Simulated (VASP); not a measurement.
# Rb (Im-3m) in VASP: single point with LDA

Aim: the single point of Rb with LDA.

Everything below comes from runs of VASP 6.6.1. Logs are shortened: lines on timing, memory, paths and dates and some standing lists are left out, and cuts for length are marked.

### 1 The cell of the first run

The structure is cubic, space group Im-3m (No. 229). Conventional cell: a = 5.394 Å, b = 5.394 Å, c = 5.394 Å, α = 90.00°, β = 90.00°, γ = 90.00°.

### 2 Single point, LDA

Input file INCAR:

```
SYSTEM = Rb
PREC     = Accurate       ! precision mode
ENCUT    = 500            ! plane-wave cutoff, eV
EDIFF    = 1E-6           ! SCF threshold, eV
ISMEAR   = -1             ! smearing method
SIGMA    = 0.05           ! smearing width, eV
LREAL    = .FALSE.        ! projectors in reciprocal space
LASPH    = .TRUE.         ! aspherical terms in the spheres
NELM     = 120            ! most SCF steps
ALGO     = Normal         ! electronic algorithm
ISIF     = 2              ! what is computed and relaxed
LWAVE    = .FALSE.        ! write WAVECAR
LCHARG   = .TRUE.         ! write CHGCAR
GGA      = CA             ! functional
LELF     = .TRUE.         ! ELF
LVHAR    = .TRUE.       
NBANDS   = 10             ! bands
GGA_COMPAT= .FALSE.
```

Input file KPOINTS:

```
regular mesh
0
G
  6 6 6
  0 0 0
```

Input file POSCAR:

```
Rb
1.0
   -2.6971011152      2.6971011152      2.6971011152
    2.6971011152     -2.6971011152      2.6971011152
    2.6971011152      2.6971011152     -2.6971011152
Rb
1
Direct
    0.0000000000      0.0000000000      0.0000000000
```

Potentials or basis: VASP PAW LDA potentials, release 64 (Rb_sv).

Launch:

```console
cat potpaw_LDA.64/Rb_sv/POTCAR > POTCAR
mpirun -np 1 vasp_std > vasp.out
```

OUTCAR:

```text
SYSTEM = Rb
   PREC = Accurate
   ENCUT = 500
   EDIFF = 1E-6
   ISMEAR = -1
   LREAL = .FALSE.
   LASPH = .TRUE.
   NELM = 120
   ISIF = 2
   GGA = CA

 ion  position               nearest neighbor table
   1  0.000  0.000  0.000-

  LATTYP: Found a body centered cubic cell.
 ALAT       =     5.3942022304

  Lattice vectors:

 A1 = (  -2.6971011152,   2.6971011152,   2.6971011152)
 A2 = (   2.6971011152,  -2.6971011152,   2.6971011152)
 A3 = (   2.6971011152,   2.6971011152,  -2.6971011152)

Analysis of symmetry for initial positions (statically):
=====================================================================
 Subroutine PRICEL returns:
 Original cell was already a primitive cell.

 Routine SETGRP: Setting up the symmetry group for a
 body centered cubic supercell.

 Subroutine GETGRP returns: Found 48 space group operations
 (whereof 48 operations were pure point group operations)
 out of a pool of 48 trial point group operations.

The static configuration has the point symmetry O_h .

Analysis of symmetry for dynamics (positions and initial velocities):
=====================================================================
 Subroutine PRICEL returns:
 Original cell was already a primitive cell.

 Routine SETGRP: Setting up the symmetry group for a
 body centered cubic supercell.

 Subroutine GETGRP returns: Found 48 space group operations
 (whereof 48 operations were pure point group operations)
 out of a pool of 48 trial point group operations.

The dynamic configuration has the point symmetry O_h .

 Subroutine INISYM returns: Found 48 space group operations
 (whereof 48 operations are pure point group operations),
 and found     1 'primitive' translations

----------------------------------------------------------------------------------------

                                     Primitive cell

  volume of cell :      78.4787

  direct lattice vectors                    reciprocal lattice vectors
    -2.697101115  2.697101115  2.697101115     0.000000000  0.185384225  0.185384225
     2.697101115 -2.697101115  2.697101115     0.185384225  0.000000000  0.185384225
     2.697101115  2.697101115 -2.697101115     0.185384225  0.185384225  0.000000000

  length of vectors
     4.671516165  4.671516165  4.671516165     0.262172885  0.262172885  0.262172885

  position of ions in fractional coordinates (direct lattice)
     0.000000000  0.000000000  0.000000000

  ion indices of the primitive-cell ions
   primitive index   ion index
                 1           1

----------------------------------------------------------------------------------------

 KPOINTS: regular mesh

Automatic generation of k-mesh.
 Grid dimensions read from file:
 generate k-points for:    6    6    6

 Generating k-lattice:

  Cartesian coordinates                     Fractional coordinates (reciprocal lattice)
     0.000000000  0.030897371  0.030897371     0.166666667  0.000000000  0.000000000
     0.030897371  0.000000000  0.030897371     0.000000000  0.166666667  0.000000000
     0.030897371  0.030897371  0.000000000     0.000000000  0.000000000  0.166666667

  Length of vectors
     0.043695481  0.043695481  0.043695481

  Shift w.r.t. Gamma in fractional coordinates (k-lattice)
     0.000000000  0.000000000  0.000000000

 Subroutine IBZKPT returns following result:
 ===========================================

 Found     16 irreducible k-points:

 Following reciprocal coordinates:
            Coordinates               Weight
  0.000000  0.000000  0.000000      1.000000
  0.166667  0.000000  0.000000     12.000000
  0.333333  0.000000  0.000000     12.000000
  0.500000  0.000000  0.000000      6.000000
  0.166667  0.166667  0.000000     24.000000
  0.333333  0.166667  0.000000     48.000000
[... 8 lines left out ...]
  0.500000  0.500000  0.333333     12.000000
  0.500000  0.500000  0.500000      1.000000
   k-points           NKPTS =     16   k-points in BZ     NKDIM =     16   number of bands    NBANDS=     10
   number of dos      NEDOS =    301   number of ions     NIONS =      1
   total plane-waves  NPLWV =  46656
   dimension x,y,z NGX =    36 NGY =   36 NGZ =   36
   dimension x,y,z NGXF=    72 NGYF=   72 NGZF=   72
   ions per type =               1
   NGX,Y,Z   is equivalent  to a cutoff of  12.81, 12.81, 12.81 a.u.
   NGXF,Y,Z  is equivalent  to a cutoff of  25.62, 25.62, 25.62 a.u.
 SYSTEM =  Rb
   PREC   = accura    normal or accurate (medium, high low for compatibility)
   ISTART =      0    job   : 0-new  1-cont  2-samecut
   ICHARG =      2    charge: 1-file 2-atom 10-const
   ISPIN  =      1    spin polarized calculation?
   LNONCOLLINEAR =      F non collinear calculations
   LSORBIT =      F    spin-orbit coupling
   LASPH  =      T    aspherical Exc in radial PAW
   ENCUT  =  500.0 eV  36.75 Ry    6.06 a.u.   8.52  8.52  8.52*2*pi/ulx,y,z
   NELM   =    120;   NELMIN=  2; NELMDL= -5     # of ELM steps
   EDIFF  = 0.1E-05   stopping-criterion for ELM
   LREAL  =      F    real-space projection
   EDIFFG = 0.1E-04   stopping-criterion for IOM
   NSW    =      0    number of steps for IOM
   IBRION =     -1    ionic relax: 0-MD 1-quasi-New 2-CG
   NFREE  =      0    steps in history (QN), initial steepest desc. (CG)
   ISIF   =      2    stress and relaxation
   ISYM   =      2    0-nonsym 1-usesym 2-fastsym
   POTIM  = 0.5000    time-step for ionic-motion
   TEBEG  =    0.0;   TEEND  =   0.0 temperature during run
   PSTRESS=    0.0 pullay stress
   NELECT =       9.0000    total number of electrons
   NUPDOWN=      -1.0000    fix difference up-down
   EMIN   =  10.00;   EMAX   =-10.00  energy-range for DOS
   EFERMI =   0.00;   METHOD = LEGACY
   ISMEAR =    -1;   SIGMA  =   0.05  broadening in eV -4-tet -1-fermi 0-gaus
   EFERMI_NEDOS =   21; number of points for ismear=-14 and -15
   IALGO  =     38    algorithm
   IMIX   =      4    mixing-type and parameters
     AMIX     =   0.40;   BMIX     =  1.00
     AMIX_MAG =   1.60;   BMIX_MAG =  1.00
  volume/ion in A,a.u.               =      78.48       529.60
  Fermi-wavevector in a.u.,A,eV,Ry     =   0.795375  1.503040  8.607330  0.632621
  Thomas-Fermi vector in A             =   1.901690
   LORBIT       =      0    0 simple, 1 ext, 2 COOP (PROOUT), +10 PAW based schemes
   GGA     = CA    functional components
   LHFCALC =     F    Hartree Fock is set to
   AEXX    =    0.0000 exact exchange contribution
   IVDW    =     0    specifies the selected vdW correction
   LEPSILON=     F    determine dielectric tensor
   LRPA    =     F    only Hartree local field effects (RPA)
 non-spin polarized calculation
  energy-cutoff  :      500.00
  volume of cell :       78.48
 maximum number of plane-waves:      2006
 NGX is ok and might be reduce to    36

 number of electron       9.0000000 magnetization

 Free energy of the ion-electron system (eV)
  ---------------------------------------------------
  ext. energy  EPLUGINS =         0.00000000
  ---------------------------------------------------
  free energy    TOTEN  =        -1.04958552 eV

  energy without entropy =       -1.03348311  energy(sigma->0) =       -1.04153432

 E-fermi :   0.1470     XC(G=0):  -6.0683

 val. band max:       -0.0637058630   @ k =   0.1667   0.1667   0.1667
 cond. band min:       0.1604310779   @ k =   0.3333   0.1667   0.0000
 fundamental gap:      0.2241369409
 Fermi energy:         0.1470271734

 k-point     1 :       0.0000    0.0000    0.0000
  band No.  band energies     occupation
      1     -28.5881      2.00000
      2     -12.6687      2.00000
      3     -12.6687      2.00000
      4     -12.6687      2.00000
      5      -2.0541      2.00000
      6       3.8419      0.00000
      7       3.8419      0.00000
      8       3.8419      0.00000
      9       4.9316      0.00000
     10       4.9316      0.00000

 k-point     2 :       0.1667    0.0000    0.0000
  band No.  band energies     occupation
      1     -28.5859      2.00000
      2     -12.7109      2.00000
      3     -12.6822      2.00000
      4     -12.6688      2.00000
      5      -1.6814      2.00000
      6       3.2736      0.00000
      7       3.4423      0.00000
      8       4.2032      0.00000
      9       4.6342      0.00000
     10       4.8599      0.00000

 k-point     3 :       0.3333    0.0000    0.0000
  band No.  band energies     occupation
      1     -28.5814      2.00000
      2     -12.7927      2.00000
      3     -12.7089      2.00000
      4     -12.6691      2.00000
      5      -0.6901      2.00000
      6       2.0337      0.00000
      7       2.8898      0.00000
      8       4.7914      0.00000
      9       5.0084      0.00000
     10       5.2398      0.00000

 k-point     4 :       0.5000    0.0000    0.0000
  band No.  band energies     occupation
      1     -28.5792      2.00000
      2     -12.8324      2.00000
      3     -12.7221      2.00000
      4     -12.6692      2.00000
      5       0.2954      0.09784
      6       1.0957      0.00000
      7       2.6756      0.00000
      8       4.6020      0.00000
      9       5.5823      0.00000
     10       5.7770      0.00000
[... 118 lines left out ...]
 k-point    14 :      -0.3333    0.3333    0.3333
  band No.  band energies     occupation
      1     -28.5759      2.00000
      2     -12.7765      2.00000
      3     -12.7538      2.00000
      4     -12.7538      2.00000
      5       0.4303      0.00691
      6       1.8218      0.00000
      7       3.3909      0.00000
      8       3.3909      0.00000
      9       3.7828      0.00000
     10       5.4896      0.00000

 k-point    15 :       0.5000    0.5000    0.3333
  band No.  band energies     occupation
      1     -28.5741      2.00000
      2     -12.7961      2.00000
      3     -12.7686      2.00000
      4     -12.7559      2.00000
      5       1.2155      0.00000
      6       1.3109      0.00000
      7       2.9063      0.00000
      8       3.4684      0.00000
      9       4.2267      0.00000
     10       6.2073      0.00000

 k-point    16 :       0.5000    0.5000    0.5000
  band No.  band energies     occupation
      1     -28.5724      2.00000
      2     -12.7840      2.00000
      3     -12.7840      2.00000
      4     -12.7840      2.00000
      5       1.2948      0.00000
      6       1.2948      0.00000
      7       3.7851      0.00000
      8       3.7851      0.00000
      9       3.7851      0.00000
     10       5.5872      0.00000

------------------------ aborting loop because EDIFF is reached ----------------------------------------

  FORCE on cell =-STRESS in cart. coord.  units (eV):
  Direction    XX          YY          ZZ          XY          YZ          ZX
  --------------------------------------------------------------------------------------
  -------------------------------------------------------------------------------------
  Total       -0.0088107     -0.0088107     -0.0088107      0.0000000      0.0000000     -0.0000000
  in kB       -0.1798741     -0.1798741     -0.1798741      0.0000000      0.0000000     -0.0000000
  external PRESSURE =      -0.1798741 kB  Pullay stress =       0.0000000 kB

 VOLUME and BASIS-vectors are now :
 -----------------------------------------------------------------------------
  energy-cutoff  :      500.00
  volume of cell :       78.48
      direct lattice vectors                 reciprocal lattice vectors
    -2.697101115  2.697101115  2.697101115     0.000000000  0.185384225  0.185384225
     2.697101115 -2.697101115  2.697101115     0.185384225  0.000000000  0.185384225
     2.697101115  2.697101115 -2.697101115     0.185384225  0.185384225  0.000000000

 POSITION                                       TOTAL-FORCE (eV/Angst)
 -----------------------------------------------------------------------------------
      0.00000      0.00000      0.00000        -0.000000      0.000000      0.000000
 -----------------------------------------------------------------------------------
    total drift:                               -0.000000      0.000000      0.000000

  FREE ENERGIE OF THE ION-ELECTRON SYSTEM (eV)
  ---------------------------------------------------
  free  energy   TOTEN  =        -1.0495855222 eV

  energy  without entropy=       -1.0334831091  energy(sigma->0) =       -1.04153432
```

Wall time 12 s (1 thread of Intel Xeon 8481C, shared host); peak memory 0.16 GiB.

Results:

```
Free energy            : -1.0496 eV
Pressure               : 0.0 GPa
Band gap on the k mesh : zero (an odd number of electrons rules out a gap without spin polarisation)
```

Levels at points of the mesh, in eV from the Fermi level:
| k point | band 1 | band 2 | band 3 | band 4 | band 5 | band 6 | band 7 | band 8 |
| --- | --- | --- | --- | --- | --- | --- | --- | --- |
| (0.00, 0.00, 0.00) | -28.74 | -12.82 | -12.82 | -12.82 | -2.20 | 3.69 | 3.69 | 3.69 |
| (0.50, 0.00, 0.00) | -28.73 | -12.98 | -12.87 | -12.82 | 0.15 | 0.95 | 2.53 | 4.45 |
| (0.50, 0.50, 0.50) | -28.72 | -12.93 | -12.93 | -12.93 | 1.15 | 1.15 | 3.64 | 3.64 |

The gap in the log of VASP goes by the Fermi energy; the results here count the filled bands.